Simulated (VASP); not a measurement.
# MgS (F-43m) in VASP: further runs, part 2 of 2

VASP 6.6.1.

## 3. Single point, PBE

Contents of INCAR:

```
SYSTEM = MgS
  PREC = Accurate
  ENCUT = 600
  EDIFF = 1E-6
  ISMEAR = 0
  SIGMA = 0.01
  LREAL = .False.
  LASPH = .True.
  NELM = 120
  ALGO = Normal
  ISIF = 2
  LWAVE = .False.
  LCHARG = .False.
  GGA = PE
  NBANDS = 11
  GGA_COMPAT = .False.
```

Contents of KPOINTS:

```
Automatic mesh
0
Gamma
  4 4 4
  0 0 0
```

Contents of POSCAR:

```
MgS
1.0
    0.0000000000      2.8308768389      2.8308768389
    2.8308768389      0.0000000000      2.8308768389
    2.8308768389      2.8308768389      0.0000000000
Mg S
1 1
Direct
    0.0000000000      0.0000000000      0.0000000000
    0.2500000000      0.2500000000      0.2500000000
```

Potentials or basis: VASP PAW PBE potentials, release 64 (Mg, S).

Started as:

```console
cat potpaw_PBE.64/Mg/POTCAR potpaw_PBE.64/S/POTCAR > POTCAR
mpirun -np 1 vasp_std > vasp.out
```

OUTCAR:

```text
SYSTEM = MgS
   PREC = Accurate
   ENCUT = 600
   EDIFF = 1E-6
   ISMEAR = 0
   LREAL = .False.
   LASPH = .True.
   NELM = 120
   ISIF = 2
   GGA = PE

 ion  position               nearest neighbor table
   1  0.000  0.000  0.000-   2 2.45   2 2.45   2 2.45   2 2.45
   2  0.250  0.250  0.250-   1 2.45   1 2.45   1 2.45   1 2.45

  LATTYP: Found a face centered cubic cell.
 ALAT       =     5.6617536778

  Lattice vectors:

 A1 = (   0.0000000000,   2.8308768389,   2.8308768389)
 A2 = (   2.8308768389,   0.0000000000,   2.8308768389)
 A3 = (   2.8308768389,   2.8308768389,   0.0000000000)

Analysis of symmetry for initial positions (statically):
=====================================================================
 Subroutine PRICEL returns:
 Original cell was already a primitive cell.

 Routine SETGRP: Setting up the symmetry group for a
 face centered cubic supercell.

 Subroutine GETGRP returns: Found 24 space group operations
 (whereof 24 operations were pure point group operations)
 out of a pool of 48 trial point group operations.

The static configuration has the point symmetry T_d .

Analysis of symmetry for dynamics (positions and initial velocities):
=====================================================================
 Subroutine PRICEL returns:
 Original cell was already a primitive cell.

 Routine SETGRP: Setting up the symmetry group for a
 face centered cubic supercell.

 Subroutine GETGRP returns: Found 24 space group operations
 (whereof 24 operations were pure point group operations)
 out of a pool of 48 trial point group operations.

The dynamic configuration has the point symmetry T_d .

 Subroutine INISYM returns: Found 24 space group operations
 (whereof 24 operations are pure point group operations),
 and found     1 'primitive' translations

----------------------------------------------------------------------------------------

                                     Primitive cell

  volume of cell :      45.3725

  direct lattice vectors                    reciprocal lattice vectors
     0.000000000  2.830876839  2.830876839    -0.176623721  0.176623721  0.176623721
     2.830876839  0.000000000  2.830876839     0.176623721 -0.176623721  0.176623721
     2.830876839  2.830876839  0.000000000     0.176623721  0.176623721 -0.176623721

  length of vectors
     4.003464419  4.003464419  4.003464419     0.305921258  0.305921258  0.305921258

  position of ions in fractional coordinates (direct lattice)
     0.000000000  0.000000000  0.000000000
     0.250000000  0.250000000  0.250000000

  ion indices of the primitive-cell ions
   primitive index   ion index
                 1           1
                 2           2

----------------------------------------------------------------------------------------

 KPOINTS: Automatic mesh

Automatic generation of k-mesh.
 Grid dimensions read from file:
 generate k-points for:    4    4    4

 Generating k-lattice:

  Cartesian coordinates                     Fractional coordinates (reciprocal lattice)
    -0.044155930  0.044155930  0.044155930     0.250000000  0.000000000  0.000000000
     0.044155930 -0.044155930  0.044155930     0.000000000  0.250000000  0.000000000
     0.044155930  0.044155930 -0.044155930     0.000000000  0.000000000  0.250000000

  Length of vectors
     0.076480314  0.076480314  0.076480314

  Shift w.r.t. Gamma in fractional coordinates (k-lattice)
     0.000000000  0.000000000  0.000000000

 Subroutine IBZKPT returns following result:
 ===========================================

 Found      8 irreducible k-points:

 Following reciprocal coordinates:
            Coordinates               Weight
  0.000000  0.000000  0.000000      1.000000
  0.250000  0.000000  0.000000      8.000000
  0.500000  0.000000  0.000000      4.000000
  0.250000  0.250000  0.000000      6.000000
  0.500000  0.250000  0.000000     24.000000
 -0.250000  0.250000  0.000000     12.000000
  0.500000  0.500000  0.000000      3.000000
 -0.250000  0.500000  0.250000      6.000000
   k-points           NKPTS =      8   k-points in BZ     NKDIM =      8   number of bands    NBANDS=     11
   number of dos      NEDOS =    301   number of ions     NIONS =      2
   total plane-waves  NPLWV =  32768
   dimension x,y,z NGX =    32 NGY =   32 NGZ =   32
   dimension x,y,z NGXF=    64 NGYF=   64 NGZF=   64
   ions per type =               1   1
   NGX,Y,Z   is equivalent  to a cutoff of  13.29, 13.29, 13.29 a.u.
   NGXF,Y,Z  is equivalent  to a cutoff of  26.58, 26.58, 26.58 a.u.
 SYSTEM =  MgS
   PREC   = accura    normal or accurate (medium, high low for compatibility)
   ISTART =      0    job   : 0-new  1-cont  2-samecut
   ICHARG =      2    charge: 1-file 2-atom 10-const
   ISPIN  =      1    spin polarized calculation?
   LNONCOLLINEAR =      F non collinear calculations
   LSORBIT =      F    spin-orbit coupling
   LASPH  =      T    aspherical Exc in radial PAW
   ENCUT  =  600.0 eV  44.10 Ry    6.64 a.u.   8.00  8.00  8.00*2*pi/ulx,y,z
   NELM   =    120;   NELMIN=  2; NELMDL= -5     # of ELM steps
   EDIFF  = 0.1E-05   stopping-criterion for ELM
   LREAL  =      F    real-space projection
   EDIFFG = 0.1E-04   stopping-criterion for IOM
   NSW    =      0    number of steps for IOM
   IBRION =     -1    ionic relax: 0-MD 1-quasi-New 2-CG
   NFREE  =      0    steps in history (QN), initial steepest desc. (CG)
   ISIF   =      2    stress and relaxation
   ISYM   =      2    0-nonsym 1-usesym 2-fastsym
   POTIM  = 0.5000    time-step for ionic-motion
   TEBEG  =    0.0;   TEEND  =   0.0 temperature during run
   PSTRESS=    0.0 pullay stress
   NELECT =       8.0000    total number of electrons
   NUPDOWN=      -1.0000    fix difference up-down
   EMIN   =  10.00;   EMAX   =-10.00  energy-range for DOS
   EFERMI =   0.00;   METHOD = LEGACY
   ISMEAR =     0;   SIGMA  =   0.01  broadening in eV -4-tet -1-fermi 0-gaus
   EFERMI_NEDOS =   21; number of points for ismear=-14 and -15
   IALGO  =     38    algorithm
   IMIX   =      4    mixing-type and parameters
     AMIX     =   0.40;   BMIX     =  1.00
     AMIX_MAG =   1.60;   BMIX_MAG =  1.00
  volume/ion in A,a.u.               =      22.69       153.09
  Fermi-wavevector in a.u.,A,eV,Ry     =   0.917995  1.734760 11.465842  0.842716
  Thomas-Fermi vector in A             =   2.043027
   LORBIT       =      0    0 simple, 1 ext, 2 COOP (PROOUT), +10 PAW based schemes
   GGA     = PE    functional components
   LHFCALC =     F    Hartree Fock is set to
   AEXX    =    0.0000 exact exchange contribution
   IVDW    =     0    specifies the selected vdW correction
   LEPSILON=     F    determine dielectric tensor
   LRPA    =     F    only Hartree local field effects (RPA)
 non-spin polarized calculation
 Gauss-broadening in eV      SIGMA  =   0.01
  energy-cutoff  :      600.00
  volume of cell :       45.37
 maximum number of plane-waves:      1540
   NGX = 15   NGY = 15   NGZ = 15

 number of electron       8.0000000 magnetization

 Free energy of the ion-electron system (eV)
  ---------------------------------------------------
  ext. energy  EPLUGINS =         0.00000000
  ---------------------------------------------------
  free energy    TOTEN  =        -8.45660818 eV

  energy without entropy =       -8.45660818  energy(sigma->0) =       -8.45660818

 E-fermi :   1.1503     XC(G=0):  -8.3851

 val. band max:        1.0750406175   @ k =   0.0000   0.0000   0.0000
 cond. band min:       4.5291028756   @ k =   0.0000   0.0000   0.0000
 fundamental gap:      3.4540622581
 Fermi energy:         1.1503289722

 k-point     1 :       0.0000    0.0000    0.0000
  band No.  band energies     occupation
      1     -10.1912      2.00000
      2       1.0750      2.00000
      3       1.0750      2.00000
      4       1.0750      2.00000
      5       4.5291      0.00000
      6       9.0177      0.00000
      7       9.0177      0.00000
      8       9.0177      0.00000
      9      11.8995      0.00000
     10      11.8995      0.00000
     11      14.7916      0.00000
[... 85 lines left out ...]
 k-point     8 :      -0.2500    0.5000    0.2500
  band No.  band energies     occupation
      1      -9.2806      2.00000
      2      -1.2223      2.00000
      3      -0.7558      2.00000
      4      -0.2496      2.00000
      5       6.6051      0.00000
      6       8.9865      0.00000
      7       9.2758      0.00000
      8       9.6094      0.00000
      9      13.6977      0.00000
     10      14.8556      0.00000
     11      14.9194      0.00000

------------------------ aborting loop because EDIFF is reached ----------------------------------------

  FORCE on cell =-STRESS in cart. coord.  units (eV):
  Direction    XX          YY          ZZ          XY          YZ          ZX
  --------------------------------------------------------------------------------------
  -------------------------------------------------------------------------------------
  Total        0.2951142      0.2951142      0.2951142      0.0000000      0.0000000      0.0000000
  in kB       10.4209611     10.4209611     10.4209611      0.0000000      0.0000000      0.0000000
  external PRESSURE =      10.4209611 kB  Pullay stress =       0.0000000 kB

 VOLUME and BASIS-vectors are now :
 -----------------------------------------------------------------------------
  energy-cutoff  :      600.00
  volume of cell :       45.37
      direct lattice vectors                 reciprocal lattice vectors
     0.000000000  2.830876839  2.830876839    -0.176623721  0.176623721  0.176623721
     2.830876839  0.000000000  2.830876839     0.176623721 -0.176623721  0.176623721
     2.830876839  2.830876839  0.000000000     0.176623721  0.176623721 -0.176623721

 POSITION                                       TOTAL-FORCE (eV/Angst)
 -----------------------------------------------------------------------------------
      0.00000      0.00000      0.00000        -0.000000      0.000000      0.000000
      1.41544      1.41544      1.41544         0.000000     -0.000000     -0.000000
 -----------------------------------------------------------------------------------
    total drift:                                0.000000      0.000000      0.000000

  FREE ENERGIE OF THE ION-ELECTRON SYSTEM (eV)
  ---------------------------------------------------
  free  energy   TOTEN  =        -8.4566081786 eV

  energy  without entropy=       -8.4566081786  energy(sigma->0) =       -8.45660818
```

OSZICAR:

```text
N       E                     dE             d eps       ncg     rms          rms(c)
DAV:   1     0.276186336838E+02    0.27619E+02   -0.36033E+03   184   0.638E+02
DAV:   2    -0.688532836681E+01   -0.34504E+02   -0.32762E+02   228   0.112E+02
DAV:   3    -0.896439872621E+01   -0.20791E+01   -0.20752E+01   220   0.279E+01
DAV:   4    -0.898104871595E+01   -0.16650E-01   -0.16647E-01   219   0.301E+00
DAV:   5    -0.898125994640E+01   -0.21123E-03   -0.21122E-03   212   0.341E-01    0.404E+00
DAV:   6    -0.848503316113E+01    0.49623E+00   -0.12146E+00   191   0.414E+00    0.308E+00
DAV:   7    -0.844935383242E+01    0.35679E-01   -0.27879E-01   206   0.217E+00    0.243E+00
DAV:   8    -0.845728714468E+01   -0.79333E-02   -0.23845E-02   200   0.941E-01    0.137E+00
DAV:   9    -0.845639020647E+01    0.89694E-03   -0.24689E-03   200   0.246E-01    0.441E-01
DAV:  10    -0.845660156649E+01   -0.21136E-03   -0.68143E-04   203   0.122E-01    0.102E-01
DAV:  11    -0.845660674957E+01   -0.51831E-05   -0.56916E-05   203   0.314E-02    0.572E-02
DAV:  12    -0.845660820836E+01   -0.14588E-05   -0.79025E-06   203   0.137E-02    0.652E-03
DAV:  13    -0.845660817857E+01    0.29791E-07   -0.34969E-07   178   0.301E-03
   1 F= -.84566082E+01 E0= -.84566082E+01  d E =-.638294E-28
```

stdout:

```text
POSCAR found type information on POSCAR MgS
 POSCAR found :  2 types and       2 ions
 scaLAPACK will be used
 LDA part: xc-table for (Slater+PW92), standard interpolation
 POSCAR, INCAR and KPOINTS ok, starting setup
 FFT: planning ... GRIDC
 FFT: planning ... GRID_SOFT
 FFT: planning ... GRID
 WAVECAR not read
 entering main loop
```

Run time: 14 s. Hardware: 1 thread of Intel Xeon 8259CL, shared host; peak memory 0.17 GiB.

What came out:

```
Free energy            : -8.4566 eV
Pressure               : 1.0 GPa
Band gap on the k mesh : 3.45 eV, direct
```

Caveat: the k points lie up to 0.48 Å⁻¹ apart. A k mesh can miss the band edges.
